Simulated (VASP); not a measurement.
# CuNiAu (P3m1) in VASP: further runs, part 2 of 2

VASP 6.6.1. The steps go on from the part before.

## 3. Single point, RPBE

The input, INCAR:

```
SYSTEM = CuNiAu
  PREC = Accurate
  ENCUT = 600
  EDIFF = 1E-6
  ISMEAR = 0
  SIGMA = 0.1
  LREAL = .False.
  LASPH = .True.
  NELM = 120
  ALGO = Normal
  ISIF = 2
  LWAVE = .False.
  LCHARG = .False.
  GGA = RP
  NBANDS = 23
  GGA_COMPAT = .False.
```

The input, KPOINTS:

```
Automatic mesh
0
Gamma
  6 6 2
  0 0 0
```

The input, POSCAR:

```
CuNiAu
1.0
    2.7458229106      0.0000000000      0.0000000000
   -1.3729114553      2.3779523948      0.0000000000
    0.0000000000      0.0000000000      6.3409791168
Cu Ni Au
1 1 1
Direct
    0.0000000000      0.0000000000      0.3509230000
    0.6666666667      0.3333333333      0.6512210000
    0.3333333333      0.6666666667      0.9978560000
```

Potentials or basis: VASP PAW PBE potentials, release 64 (Cu, Ni, Au).

Run with:

```bash
> cat potpaw_PBE.64/Cu/POTCAR potpaw_PBE.64/Ni/POTCAR potpaw_PBE.64/Au/POTCAR > POTCAR
> mpirun -np 1 vasp_std > vasp.out
```

OUTCAR:

```text
SYSTEM = CuNiAu
   PREC = Accurate
   ENCUT = 600
   EDIFF = 1E-6
   ISMEAR = 0
   LREAL = .False.
   LASPH = .True.
   NELM = 120
   ISIF = 2
   GGA = RP

 ion  position               nearest neighbor table
   1  0.000  0.000  0.351-   2 2.48   2 2.48   2 2.48   3 2.74   3 2.74   3 2.74
   2  0.667  0.333  0.651-   1 2.48   1 2.48   1 2.48   3 2.71   3 2.71   3 2.71
   3  0.333  0.667  0.998-   2 2.71   2 2.71   2 2.71   1 2.74   1 2.74   1 2.74

  LATTYP: Found a hexagonal cell.
 ALAT       =     2.7458229106
 C/A-ratio  =     2.3093183076

  Lattice vectors:

 A1 = (   2.7458229106,   0.0000000000,   0.0000000000)
 A2 = (  -1.3729114553,   2.3779523948,   0.0000000000)
 A3 = (   0.0000000000,   0.0000000000,   6.3409791168)

Analysis of symmetry for initial positions (statically):
=====================================================================
 Subroutine PRICEL returns:
 Original cell was already a primitive cell.

 Routine SETGRP: Setting up the symmetry group for a
 hexagonal supercell.

 Subroutine GETGRP returns: Found  6 space group operations
 (whereof  6 operations were pure point group operations)
 out of a pool of 24 trial point group operations.

The static configuration has the point symmetry C_3v.

Analysis of symmetry for dynamics (positions and initial velocities):
=====================================================================
 Subroutine PRICEL returns:
 Original cell was already a primitive cell.

 Routine SETGRP: Setting up the symmetry group for a
 hexagonal supercell.

 Subroutine GETGRP returns: Found  6 space group operations
 (whereof  6 operations were pure point group operations)
 out of a pool of 24 trial point group operations.

The dynamic configuration has the point symmetry C_3v.

 Subroutine INISYM returns: Found  6 space group operations
 (whereof  6 operations are pure point group operations),
 and found     1 'primitive' translations

----------------------------------------------------------------------------------------

                                     Primitive cell

  volume of cell :      41.4030

  direct lattice vectors                    reciprocal lattice vectors
     2.745822911  0.000000000  0.000000000     0.364189546  0.210264933  0.000000000
    -1.372911455  2.377952395  0.000000000     0.000000000  0.420529865  0.000000000
     0.000000000  0.000000000  6.340979117     0.000000000  0.000000000  0.157704352

  length of vectors
     2.745822911  2.745822911  6.340979117     0.420529865  0.420529865  0.157704352

  position of ions in fractional coordinates (direct lattice)
     0.000000000  0.000000000  0.350923000
     0.666666667  0.333333333  0.651221000
     0.333333333  0.666666667  0.997856000

  ion indices of the primitive-cell ions
   primitive index   ion index
                 1           1
                 2           2
                 3           3

----------------------------------------------------------------------------------------

 KPOINTS: Automatic mesh

Automatic generation of k-mesh.
 Grid dimensions read from file:
 generate k-points for:    6    6    2

 Generating k-lattice:

  Cartesian coordinates                     Fractional coordinates (reciprocal lattice)
     0.060698258  0.035044155  0.000000000     0.166666667  0.000000000  0.000000000
     0.000000000  0.070088311  0.000000000     0.000000000  0.166666667  0.000000000
     0.000000000  0.000000000  0.078852176     0.000000000  0.000000000  0.500000000

  Length of vectors
     0.070088311  0.070088311  0.078852176

  Shift w.r.t. Gamma in fractional coordinates (k-lattice)
     0.000000000  0.000000000  0.000000000

 Subroutine IBZKPT returns following result:
 ===========================================

 Found     14 irreducible k-points:

 Following reciprocal coordinates:
            Coordinates               Weight
  0.000000  0.000000  0.000000      1.000000
  0.166667  0.000000  0.000000      6.000000
  0.333333  0.000000  0.000000      6.000000
  0.500000 -0.000000  0.000000      3.000000
  0.166667  0.166667  0.000000      6.000000
  0.333333  0.166667  0.000000     12.000000
  0.333333  0.333333  0.000000      2.000000
  0.000000  0.000000  0.500000      1.000000
  0.166667  0.000000  0.500000      6.000000
  0.333333  0.000000  0.500000      6.000000
  0.500000 -0.000000  0.500000      3.000000
  0.166667  0.166667  0.500000      6.000000
  0.333333  0.166667  0.500000     12.000000
  0.333333  0.333333  0.500000      2.000000
   k-points           NKPTS =     14   k-points in BZ     NKDIM =     14   number of bands    NBANDS=     23
   number of dos      NEDOS =    301   number of ions     NIONS =      3
   total plane-waves  NPLWV =  31104
   dimension x,y,z NGX =    24 NGY =   24 NGZ =   54
   dimension x,y,z NGXF=    48 NGYF=   48 NGZF=  108
   ions per type =               1   1   1
   NGX,Y,Z   is equivalent  to a cutoff of  14.53, 14.53, 14.16 a.u.
   NGXF,Y,Z  is equivalent  to a cutoff of  29.06, 29.06, 28.32 a.u.
 SYSTEM =  CuNiAu
   PREC   = accura    normal or accurate (medium, high low for compatibility)
   ISTART =      0    job   : 0-new  1-cont  2-samecut
   ICHARG =      2    charge: 1-file 2-atom 10-const
   ISPIN  =      1    spin polarized calculation?
   LNONCOLLINEAR =      F non collinear calculations
   LSORBIT =      F    spin-orbit coupling
   LASPH  =      T    aspherical Exc in radial PAW
   ENCUT  =  600.0 eV  44.10 Ry    6.64 a.u.   5.48  5.48 12.66*2*pi/ulx,y,z
   NELM   =    120;   NELMIN=  2; NELMDL= -5     # of ELM steps
   EDIFF  = 0.1E-05   stopping-criterion for ELM
   LREAL  =      F    real-space projection
   EDIFFG = 0.1E-04   stopping-criterion for IOM
   NSW    =      0    number of steps for IOM
   IBRION =     -1    ionic relax: 0-MD 1-quasi-New 2-CG
   NFREE  =      0    steps in history (QN), initial steepest desc. (CG)
   ISIF   =      2    stress and relaxation
   ISYM   =      2    0-nonsym 1-usesym 2-fastsym
   POTIM  = 0.5000    time-step for ionic-motion
   TEBEG  =    0.0;   TEEND  =   0.0 temperature during run
   PSTRESS=    0.0 pullay stress
   NELECT =      32.0000    total number of electrons
   NUPDOWN=      -1.0000    fix difference up-down
   EMIN   =  10.00;   EMAX   =-10.00  energy-range for DOS
   EFERMI =   0.00;   METHOD = LEGACY
   ISMEAR =     0;   SIGMA  =   0.10  broadening in eV -4-tet -1-fermi 0-gaus
   EFERMI_NEDOS =   21; number of points for ismear=-14 and -15
   IALGO  =     38    algorithm
   IMIX   =      4    mixing-type and parameters
     AMIX     =   0.40;   BMIX     =  1.00
     AMIX_MAG =   1.60;   BMIX_MAG =  1.00
  volume/ion in A,a.u.               =      13.80        93.13
  Fermi-wavevector in a.u.,A,eV,Ry     =   1.502384  2.839093 30.710477  2.257156
  Thomas-Fermi vector in A             =   2.613631
   LORBIT       =      0    0 simple, 1 ext, 2 COOP (PROOUT), +10 PAW based schemes
   GGA     = RP    functional components
   LHFCALC =     F    Hartree Fock is set to
   AEXX    =    0.0000 exact exchange contribution
   IVDW    =     0    specifies the selected vdW correction
   LEPSILON=     F    determine dielectric tensor
   LRPA    =     F    only Hartree local field effects (RPA)
 non-spin polarized calculation
 Gauss-broadening in eV      SIGMA  =   0.10
  energy-cutoff  :      600.00
  volume of cell :       41.40
 maximum number of plane-waves:      1417
 NGX is ok and might be reduce to    24
   NGX = 11   NGY = 11   NGZ = 25

 number of electron      32.0000001 magnetization

 Free energy of the ion-electron system (eV)
  ---------------------------------------------------
  ext. energy  EPLUGINS =         0.00000000
  ---------------------------------------------------
  free energy    TOTEN  =       -10.50537402 eV

  energy without entropy =      -10.49863160  energy(sigma->0) =      -10.50200281

 E-fermi :   8.5942     XC(G=0): -12.5040

 val. band max:        8.5766905939   @ k =   0.1667   0.0000   0.0000
 cond. band min:       8.8204770167   @ k =   0.3333   0.1667   0.5000
 fundamental gap:      0.2437864228
 Fermi energy:         8.5942033133

 k-point     1 :       0.0000    0.0000    0.0000
  band No.  band energies     occupation
      1      -1.1636      2.00000
      2       1.2604      2.00000
      3       3.4179      2.00000
      4       3.4179      2.00000
      5       3.7418      2.00000
      6       4.8087      2.00000
[... 353 lines left out ...]
     22      19.6520      0.00000
     23      20.1644      0.00000

------------------------ aborting loop because EDIFF is reached ----------------------------------------

  FORCE on cell =-STRESS in cart. coord.  units (eV):
  Direction    XX          YY          ZZ          XY          YZ          ZX
  --------------------------------------------------------------------------------------
  -------------------------------------------------------------------------------------
  Total        1.0675177      1.0675177      1.8028637      0.0000000      0.0000000      0.0000000
  in kB       41.3098543     41.3098543     69.7656211      0.0000000      0.0000000      0.0000000
  external PRESSURE =      50.7951099 kB  Pullay stress =       0.0000000 kB

 VOLUME and BASIS-vectors are now :
 -----------------------------------------------------------------------------
  energy-cutoff  :      600.00
  volume of cell :       41.40
      direct lattice vectors                 reciprocal lattice vectors
     2.745822911  0.000000000  0.000000000     0.364189546  0.210264933  0.000000000
    -1.372911455  2.377952395  0.000000000     0.000000000  0.420529865  0.000000000
     0.000000000  0.000000000  6.340979117     0.000000000  0.000000000  0.157704352

 POSITION                                       TOTAL-FORCE (eV/Angst)
 -----------------------------------------------------------------------------------
      0.00000      0.00000      2.22520         0.000000     -0.000000     -0.006241
      1.37291      0.79265      4.12938        -0.000000      0.000000      0.059443
     -0.00000      1.58530      6.32738        -0.000000      0.000000     -0.053202
 -----------------------------------------------------------------------------------
    total drift:                               -0.000000     -0.000000      0.000450

  FREE ENERGIE OF THE ION-ELECTRON SYSTEM (eV)
  ---------------------------------------------------
  free  energy   TOTEN  =       -10.5053740200 eV

  energy  without entropy=      -10.4986315960  energy(sigma->0) =      -10.50200281
```

OSZICAR:

```text
N       E                     dE             d eps       ncg     rms          rms(c)
DAV:   1     0.232248358126E+03    0.23225E+03   -0.16679E+04   644   0.224E+03
DAV:   2     0.487113627854E+00   -0.23176E+03   -0.21326E+03   651   0.370E+02
DAV:   3    -0.121406416720E+02   -0.12628E+02   -0.11917E+02   756   0.109E+02
DAV:   4    -0.123230823847E+02   -0.18244E+00   -0.18227E+00   784   0.120E+01
DAV:   5    -0.123312841257E+02   -0.82017E-02   -0.82014E-02   937   0.264E+00    0.139E+01
DAV:   6    -0.112331620460E+02    0.10981E+01   -0.12078E+01   854   0.122E+02    0.974E+00
DAV:   7    -0.115576950276E+02   -0.32453E+00   -0.97284E+00   875   0.988E+01    0.116E+01
DAV:   8    -0.105401501258E+02    0.10175E+01   -0.52003E+00   831   0.643E+01    0.590E+00
DAV:   9    -0.105169165339E+02    0.23234E-01   -0.45191E-01   998   0.962E+00    0.206E+00
DAV:  10    -0.105152108397E+02    0.17057E-02   -0.12883E-01   830   0.105E+01    0.117E+00
DAV:  11    -0.105060015627E+02    0.92093E-02   -0.58784E-02   822   0.590E+00    0.247E-01
DAV:  12    -0.105054548048E+02    0.54676E-03   -0.23063E-03  1029   0.106E+00    0.930E-02
DAV:  13    -0.105053733899E+02    0.81415E-04   -0.41798E-04   916   0.615E-01    0.120E-02
DAV:  14    -0.105053741152E+02   -0.72529E-06   -0.49007E-05   963   0.147E-01    0.443E-03
DAV:  15    -0.105053740200E+02    0.95174E-07   -0.12698E-06   513   0.367E-02
   1 F= -.10505374E+02 E0= -.10502003E+02  d E =-.674242E-02
```

Run time: 34 s. Hardware: 1 thread of Intel Xeon 8259CL, shared host; peak memory 0.19 GiB.

What came out:

- Free energy: -10.5054 eV
- Pressure: 5.1 GPa
- Largest force: 0.059 eV/Å
- Band gap on the k mesh: zero (band 16 reaches 11.76 eV, above the bottom of band 17 at 8.11 eV)

Forces in eV/Å, atoms in the order of the input:
```
Cu   0.000  0.000 -0.006
Ni   0.000  0.000  0.059
Au   0.000  0.000 -0.053
```

Levels at points of the mesh, in eV from the Fermi level:
```csv
k point,band 13,band 14,band 15,band 16,band 17,band 18,band 19,band 20
"(0.00, 0.00, 0.00)",-2.10,-1.39,-1.08,-1.08,-0.49,-0.49,9.39,10.06
"(0.50, 0.00, 0.00)",-0.83,-0.46,-0.09,0.57,1.19,1.63,4.67,5.20
"(0.00, 0.00, 0.50)",-1.79,-1.06,-1.06,-0.41,-0.41,-0.12,4.84,15.19
"(0.50, 0.00, 0.50)",-0.93,-0.89,-0.65,-0.10,1.12,1.83,3.74,8.06
```

Caveat: the k points lie up to 0.50 Å⁻¹ apart; the PAW data sets were made with another functional, which shifts forces and pressure a little; spin-orbit coupling is left out, which moves the levels of the heavy elements.
